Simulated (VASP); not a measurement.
The system is Eu.

```
Eu
1.0
    -2.30300    2.30300    2.30300
     2.30300   -2.30300    2.30300
     2.30300    2.30300   -2.30300
Eu
1
Direct
  0.00000 0.00000 0.00000
```

* Program: VASP 6.6.1
* Task: relaxation of cell and atoms
* Functional: LDA
* Potentials or basis: VASP PAW PBE potentials, release 64 (Eu)
* Cutoff: 600 eV
* k mesh: 6 × 6 × 6
* Occupations: fermi-dirac, width 0.02 eV
* Spin: collinear spin, ferromagnetic start
* Starting moments: [7.0] μB

At the start: pressure -3.8 GPa; volume 48.86 Å³/atom.

Task: How do energy, volume and symmetry change on relaxing?

Result: Over 21 steps the energy falls by 234.9 meV/atom and the volume is 34.19 Å³/atom (-30.0 %); space group Im-3m (No. 229, to 0.1 Å) before and after; moment 7.24 μB per cell.

Step by step:
| step | energy change (eV) | largest force (eV/Å) | pressure (GPa) | volume (Å³) |
| --- | --- | --- | --- | --- |
| 1 | 0.0000 | 0.0000 | -3.76 | 48.86 |
| 2 | -0.1634 | 0.0000 | -2.88 | 41.19 |
| 3 | -0.2329 | 0.0000 | -0.67 | 35.33 |
| 4 | -0.2348 | 0.0000 | 0.38 | 33.96 |
| 5 | -0.2349 | 0.0000 | -0.13 | 34.44 |
| 6 | -0.2349 | 0.0000 | -0.18 | 34.43 |
| 7 | -0.2349 | 0.0000 | -0.10 | 34.42 |
| 8 | -0.2349 | 0.0000 | -0.11 | 34.42 |
| 9 | -0.2349 | 0.0000 | -0.13 | 34.42 |
| 10 | -0.2349 | 0.0000 | -0.15 | 34.42 |
| 11 | -0.2349 | 0.0000 | -0.16 | 34.42 |
| 12 | -0.2349 | 0.0000 | -0.19 | 34.41 |
| 13 | -0.2349 | 0.0000 | -0.26 | 34.40 |
| 14 | -0.2349 | 0.0000 | -0.37 | 34.38 |
| 15 | -0.2349 | 0.0000 | -0.08 | 34.34 |
| 16 | -0.2349 | 0.0000 | -0.20 | 34.33 |
| 17 | -0.2349 | 0.0000 | -0.05 | 34.30 |
| 18 | -0.2349 | 0.0000 | -0.14 | 34.29 |
| 19 | -0.2349 | 0.0000 | -0.25 | 34.28 |
| 20 | -0.2349 | 0.0000 | -0.43 | 34.25 |
| 21 | -0.2349 | 0.0000 | 0.04 | 34.19 |

Final structure:
```
Eu
1.0
    -2.04456    2.04456    2.04456
     2.04456   -2.04456    2.04456
     2.04456    2.04456   -2.04456
Eu
1
Direct
  0.00000 0.00000 0.00000
```

Caveat: the volume moved by over 15 % at a fixed basis, so the end points are rough; the PAW data sets were made with another functional, which shifts forces and pressure a little; semilocal functionals describe open f shells poorly, which spoils levels, moments and volumes.

The LDA cell relaxation behind this took 15 min (wall time) on one MPI rank of Intel Xeon 8259CL. The command was `mpirun -np 1 vasp_std > vasp.out`. The host was shared with other jobs.
